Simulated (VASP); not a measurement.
# Ti16Si32B (a cell with a defect) in VASP: further runs, part 2 of 2

VASP 6.6.1. The steps go on from the part before.

**3. Single point, PBE**

Contents of INCAR:

```
SYSTEM = Ti16Si32B
ALGO     = Normal         ! electronic algorithm
EDIFF    = 1E-6           ! SCF threshold, eV
ENCUT    = 520            ! plane-wave cutoff, eV
GGA      = PE             ! functional
ISIF     = 2              ! what is computed and relaxed
ISMEAR   = 1              ! smearing method
LASPH    = .TRUE.         ! aspherical terms in the spheres
LCHARG   = .FALSE.        ! write CHGCAR
LREAL    = Auto         
LUSENCCL = .FALSE.      
LWAVE    = .FALSE.        ! write WAVECAR
NBANDS   = 192            ! bands
NELM     = 60             ! most SCF steps
PREC     = Accurate       ! precision mode
SIGMA    = 0.1            ! smearing width, eV
```

Contents of KPOINTS:

```
k-points
0
G
  2 2 2
  0 0 0
```

Contents of POSCAR:

```
Ti16Si32B
1.0
    4.8081252100      8.2721766700      0.0000000000
    4.8081252100     -8.2721766700      0.0000000000
   -4.8081252100      0.0000000000     -8.5559772500
Ti Si B
16 32 1
Direct
    0.2547103905      0.2468611867     -0.0025900022
    0.3805691763      0.1291331778      0.2546782134
    0.2466489493      0.2622560870      0.4998902960
    0.3739042847      0.1268633810      0.7547142555
    0.2552134798      0.7475315434      0.0028051734
    0.3966119829      0.6187561746      0.2260035229
    0.2296821945      0.7643234596      0.5238067925
    0.3693950860      0.6257991842      0.7452912524
    0.7584427122      0.2519398694      0.0041007589
    0.8832688192      0.1342278779      0.2493725658
    0.7428677276      0.2515617313      0.5012120620
    0.8678433049      0.1203297729      0.7450115649
    0.7584979335      0.7500023461     -0.0013765815
    0.8796768951      0.6310572050      0.2536539003
    0.7448142899      0.7554829450      0.4977197666
    0.8710039317      0.6244502033      0.7544239321
    0.4267493566      0.0832630998      0.0058951770
    0.0874630139      0.4108731763     -0.0053093877
    0.0467057065      0.4660369344      0.2563684937
    0.2145303114      0.2970291539      0.2457941318
    0.4206622047      0.1037367927      0.5114975031
    0.0718361744      0.4236190383      0.5034404457
    0.0386726547      0.4556182952      0.7509032355
    0.2006579819      0.2875389842      0.7467861138
    0.4274179895      0.5762884802     -0.0159244229
    0.0890915613      0.9181352669      0.0022186829
    0.0479352934      0.9680723146      0.2544764831
    0.2036186013      0.8134382656      0.2513394949
    0.4021357402      0.6004926014      0.4920366052
    0.0763337438      0.9298247029      0.5020513583
    0.0358003859      0.9533554990      0.7482861178
    0.2036274030      0.7968852837      0.7673018298
    0.9236988892      0.0789834922     -0.0027777072
    0.5906794835      0.4185790731      0.0027625132
    0.5528840965      0.4554237748      0.2522915778
    0.7112451043      0.2972857395      0.2522200489
    0.9174801077      0.0911777604      0.4985617511
    0.5752088768      0.4275936784      0.5031726797
    0.5375542220      0.4573186291      0.7494620208
    0.7093957320      0.2947498490      0.7558564979
    0.9256305540      0.5790808955      0.0043518115
    0.5906377037      0.9168659877     -0.0034698549
    0.5525535253      0.9661076763      0.2429217539
    0.7215862768      0.8035966142      0.2494457311
    0.9027720333      0.5830466327      0.5021152902
    0.5855624519      0.9221113568      0.4862029057
    0.5418726406      0.9608393937      0.7503691060
    0.7001729271      0.7888054635      0.7467000920
    0.3075592924      0.7098624749      0.3610291273
```

Potentials or basis: VASP PAW PBE potentials, release 64 (Ti_sv, Si, B).

Command:

```bash
$ cat potpaw_PBE.64/Ti_sv/POTCAR potpaw_PBE.64/Si/POTCAR potpaw_PBE.64/B/POTCAR > POTCAR
$ mpirun -np 1 vasp_std > vasp.out
```

It took 5.3 min on 1 × NVIDIA H100 80GB with 1 thread of AMD EPYC 7R13 (Zen 3), shared host; peak memory 2 GiB.

It converged, with:

| Property | Result |
| --- | --- |
| Free energy | -329.4985 eV |
| Pressure | 2.3 GPa |
| Largest force | 0.753 eV/Å |
| Band gap on the k mesh | zero (an odd number of electrons rules out a gap without spin polarisation) |

Forces in eV/Å, atoms in the order of the input:
```
Ti   0.046 -0.073 -0.006
Ti   0.017  0.000  0.050
Ti  -0.005  0.055  0.029
Ti   0.015 -0.044  0.038
Ti   0.015 -0.057 -0.009
Ti  -0.077 -0.051 -0.041
Ti   0.134 -0.089  0.052
Ti   0.077  0.006 -0.001
Ti   0.015 -0.081  0.001
Ti   0.033 -0.046  0.021
Ti   0.009  0.061  0.021
Ti   0.050 -0.034 -0.003
Ti   0.014 -0.118  0.014
Ti  -0.021 -0.008  0.003
Ti  -0.001  0.042 -0.003
Ti   0.024 -0.017  0.024
Si   0.035 -0.081  0.034
Si   0.014 -0.113 -0.028
Si   0.040 -0.013 -0.027
Si  -0.099  0.005  0.042
Si  -0.032  0.096  0.071
Si   0.016  0.085  0.003
Si   0.051 -0.039  0.002
Si   0.061 -0.057  0.005
Si  -0.013 -0.130 -0.025
Si   0.017 -0.070  0.022
Si  -0.008  0.034  0.058
Si  -0.041  0.075  0.014
Si  -0.057  0.621 -0.071
Si   0.006 -0.061  0.013
Si   0.049 -0.026 -0.008
Si   0.042 -0.002  0.050
Si   0.012 -0.130  0.014
Si   0.023 -0.073  0.010
Si  -0.004 -0.032  0.023
Si  -0.016  0.007  0.011
Si  -0.026  0.004  0.014
Si   0.026  0.193  0.054
Si   0.039  0.011  0.003
Si   0.023 -0.050  0.036
Si   0.025 -0.092  0.045
Si  -0.016 -0.099 -0.016
Si  -0.083  0.014 -0.044
Si  -0.038 -0.020  0.008
Si   0.036  0.068  0.020
Si  -0.148 -0.069 -0.078
Si  -0.004 -0.050 -0.025
Si   0.089 -0.073 -0.018
B   -0.362  0.523 -0.403
```

Stress tensor (GPa, compression positive):
```
2.19 1.27 1.66
1.27 2.99 1.49
1.66 1.49 1.72
```

Levels at points of the mesh, in eV from the Fermi level:
| k point | band 157 | band 158 | band 159 | band 160 | band 161 | band 162 | band 163 | band 164 | band 165 | band 166 |
| --- | --- | --- | --- | --- | --- | --- | --- | --- | --- | --- |
| (0.00, 0.00, 0.00) | -0.19 | -0.14 | -0.04 | -0.01 | 0.02 | 0.06 | 0.59 | 0.61 | 0.67 | 0.79 |
| (0.50, 0.00, 0.00) | -0.63 | -0.48 | -0.43 | -0.40 | -0.32 | 0.12 | 0.19 | 0.27 | 0.33 | 0.45 |
| (0.00, 0.50, 0.50) | -0.64 | -0.57 | -0.46 | -0.37 | -0.29 | 0.09 | 0.18 | 0.28 | 0.36 | 0.45 |
| (0.00, 0.50, 0.00) | -0.60 | -0.51 | -0.48 | -0.41 | -0.33 | 0.16 | 0.20 | 0.25 | 0.34 | 0.45 |
| (0.50, 0.00, 0.50) | -0.57 | -0.49 | -0.44 | -0.32 | -0.25 | 0.12 | 0.20 | 0.23 | 0.33 | 0.42 |
| (0.50, 0.50, 0.00) | -0.60 | -0.56 | -0.34 | -0.25 | -0.23 | -0.19 | -0.15 | 0.56 | 0.59 | 0.62 |
| (0.00, 0.00, 0.50) | -0.73 | -0.66 | -0.50 | -0.24 | -0.15 | -0.11 | -0.06 | 0.47 | 0.56 | 0.65 |
| (0.50, 0.50, 0.50) | -0.42 | -0.41 | -0.39 | -0.17 | -0.12 | -0.05 | 0.02 | 0.27 | 0.36 | 0.38 |

Caveat: the k points lie up to 0.42 Å⁻¹ apart, too coarse for converged energies and pressures of a metal; an odd number of electrons without spin polarisation forces a metal; a magnetic or distorted state may lie lower.

**4. Single point, PBE**

Contents of INCAR:

```
PREC = Accurate
ENCUT = 520
EDIFF = 1E-6
ISMEAR = 1
SIGMA = 0.1
LREAL = Auto
LASPH = T
NELM = 60
ALGO = Normal
ISIF = 2
LWAVE = F
LCHARG = F
GGA = PE
NBANDS = 192
LUSENCCL = F
```

Contents of KPOINTS:

```
Automatic mesh
0
Gamma
  2 2 2
```

Contents of POSCAR:

```
Ti16Si32B
1.0
    4.8081252100      8.2721766700      0.0000000000
    4.8081252100     -8.2721766700      0.0000000000
   -4.8081252100      0.0000000000     -8.5559772500
Ti Si B
16 32 1
Direct
    0.2536095011      0.2515121088     -0.0001510055
    0.3783187618      0.1285656337      0.2523955986
    0.2490032280      0.2584167117      0.5011842452
    0.3743595255      0.1264199466      0.7511194586
    0.2519039517      0.7505028289      0.0050275964
    0.3859711698      0.6174884689      0.2438835377
    0.2415894911      0.7568703138      0.5034273554
    0.3732461510      0.6272282749      0.7480097028
    0.7537378172      0.2516675440      0.0019539556
    0.8779031005      0.1325095667      0.2500697393
    0.7483345859      0.2544518797      0.5016110813
    0.8754100216      0.1285512145      0.7508241095
    0.7552587671      0.7523259235     -0.0007630923
    0.8756191948      0.6288732558      0.2517041522
    0.7478267940      0.7537606615      0.4982932838
    0.8732246606      0.6265307031      0.7509339743
    0.4241464089      0.0853746307      0.0027199698
    0.0861615614      0.4182363115      0.0004057982
    0.0444765208      0.4611627374      0.2525639020
    0.2094039709      0.2959967781      0.2483427594
    0.4232470649      0.0969537436      0.5076175255
    0.0783192140      0.4235498726      0.5016064062
    0.0420964322      0.4606884350      0.7513763551
    0.2056610262      0.2935609864      0.7493897906
    0.4244797485      0.5828212651     -0.0059269676
    0.0854772699      0.9205401893     -0.0005896463
    0.0432833975      0.9714705369      0.2538816942
    0.1659366800      0.8071884583      0.2342377664
    0.4132077852      0.5857217506      0.4993294016
    0.0794446024      0.9280200475      0.5012758770
    0.0403084019      0.9575324050      0.7487052400
    0.2057079573      0.7980849332      0.7575027154
    0.9214483811      0.0824899936     -0.0010914008
    0.5863477129      0.4197842973      0.0004888980
    0.5497880905      0.4560859089      0.2501744614
    0.7117690221      0.3002038276      0.2523484971
    0.9202968377      0.0913304999      0.5002652386
    0.5780530419      0.4258883759      0.5007644217
    0.5415612011      0.4587970113      0.7498568325
    0.7066921110      0.2923786677      0.7512429980
    0.9153763144      0.5730950609     -0.0043352149
    0.5874680225      0.9185900608     -0.0036644557
    0.5523267024      0.9687051404      0.2457075257
    0.7136305929      0.8000165622      0.2491773806
    0.9118958571      0.5867647450      0.5015977573
    0.6012550202      0.9228401490      0.5066343532
    0.5425474202      0.9615361747      0.7504617897
    0.7051631956      0.7933749238      0.7491803464
    0.3642667658      0.8178305798      0.3521150083
```

Command:

```bash
$ cat potpaw_PBE.64/Ti_sv/POTCAR potpaw_PBE.64/Si/POTCAR potpaw_PBE.64/B/POTCAR > POTCAR
$ mpirun -np 1 vasp_std > vasp.out
```

Run time: 5.3 min. Hardware: 1 × NVIDIA H100 80GB with 1 thread of AMD EPYC 7R13 (Zen 3), shared host; peak memory 2 GiB.

Results (log left out):

| Item | Value |
| --- | --- |
| Free energy | -329.9481 eV |
| Pressure | 1.9 GPa |
| Largest force | 1.605 eV/Å |
| Band gap on the k mesh | zero (an odd number of electrons rules out a gap without spin polarisation) |

Forces in eV/Å, atoms in the order of the input:
```
Ti  -0.009 -0.053 -0.042
Ti  -0.031 -0.002  0.027
Ti  -0.057  0.112 -0.008
Ti  -0.019  0.028  0.045
Ti  -0.062 -0.050 -0.039
Ti  -0.300 -0.093 -0.258
Ti   0.178  0.299  0.279
Ti  -0.001  0.050 -0.043
Ti  -0.044 -0.044  0.029
Ti  -0.068 -0.034 -0.020
Ti   0.027  0.067 -0.004
Ti   0.066  0.010 -0.099
Ti  -0.044 -0.056 -0.024
Ti  -0.079 -0.011  0.019
Ti  -0.036  0.087 -0.020
Ti   0.021  0.033  0.049
Si  -0.008 -0.044  0.041
Si  -0.029 -0.099 -0.091
Si  -0.055  0.068  0.053
Si  -0.102 -0.039 -0.039
Si  -0.033  0.160  0.053
Si   0.039  0.117  0.024
Si   0.036 -0.001 -0.012
Si   0.043  0.008 -0.041
Si  -0.087 -0.116 -0.151
Si  -0.018 -0.065  0.038
Si  -0.037 -0.082  0.008
Si  -0.267 -0.450  0.260
Si  -0.117  0.401 -0.108
Si  -0.013  0.093  0.007
Si   0.040  0.031 -0.011
Si   0.075  0.036  0.144
Si  -0.034 -0.062 -0.028
Si  -0.035 -0.056  0.029
Si  -0.034 -0.034  0.029
Si  -0.003 -0.006 -0.006
Si  -0.021  0.061 -0.028
Si   0.000  0.092  0.034
Si   0.010  0.059 -0.010
Si  -0.037  0.022  0.060
Si  -0.090 -0.040  0.124
Si  -0.044 -0.046  0.002
Si  -0.036 -0.007 -0.049
Si  -0.129 -0.041 -0.004
Si   0.081  0.107  0.003
Si  -0.091  0.222 -0.297
Si  -0.026  0.024 -0.004
Si   0.031  0.024 -0.041
B    1.449 -0.680  0.120
```

Stress tensor (GPa, compression positive):
```
 1.74  0.28 -0.23
 0.28  3.10 -0.34
-0.23 -0.34  0.74
```

Levels at points of the mesh, in eV from the Fermi level:
```
           k point  band 159  band 160  band 161  band 162  band 163  band 164
(0.00, 0.00, 0.00)     -0.16     -0.13     -0.08      0.16      0.39      0.46
(0.50, 0.00, 0.00)     -0.52     -0.47     -0.14      0.01      0.08      0.11
(0.00, 0.50, 0.50)     -0.54     -0.42     -0.26      0.07      0.11      0.14
(0.00, 0.50, 0.00)     -0.52     -0.46     -0.06      0.05      0.07      0.09
(0.50, 0.00, 0.50)     -0.49     -0.47     -0.10      0.00      0.06      0.12
(0.50, 0.50, 0.00)     -0.38     -0.37     -0.33     -0.26      0.29      0.41
(0.00, 0.00, 0.50)     -0.52     -0.28     -0.27     -0.19      0.14      0.40
(0.50, 0.50, 0.50)     -0.38     -0.31     -0.23     -0.11      0.13      0.18
```

Caveat: the k points lie up to 0.42 Å⁻¹ apart, too coarse for converged energies and pressures of a metal; an odd number of electrons without spin polarisation forces a metal; a magnetic or distorted state may lie lower.

**5. The runs side by side**

| cell | gap on the mesh (eV) | pressure (GPa) | largest force (eV/Å) |
| --- | --- | --- | --- |
| as given, atomic positions A | none | 2.4 | 0.07 |
| as given, atomic positions B | none | 2.3 | 0.75 |
| as given, atomic positions C | none | 1.9 | 1.61 |

Alike in all rows: task single point; level PBE; potentials or basis VASP PAW PBE potentials, release 64 (Ti_sv, Si, B); no spin polarisation; k mesh 2 × 2 × 2; cutoff (eV) 520; smearing methfessel-paxton 0.1 eV.

Caveats: all runs use coarse meshes; an odd number of electrons without spin polarisation forces a metal; a magnetic or distorted state may lie lower.

Total energies depend on the potentials used, so only differences within one code and one set of settings carry meaning.
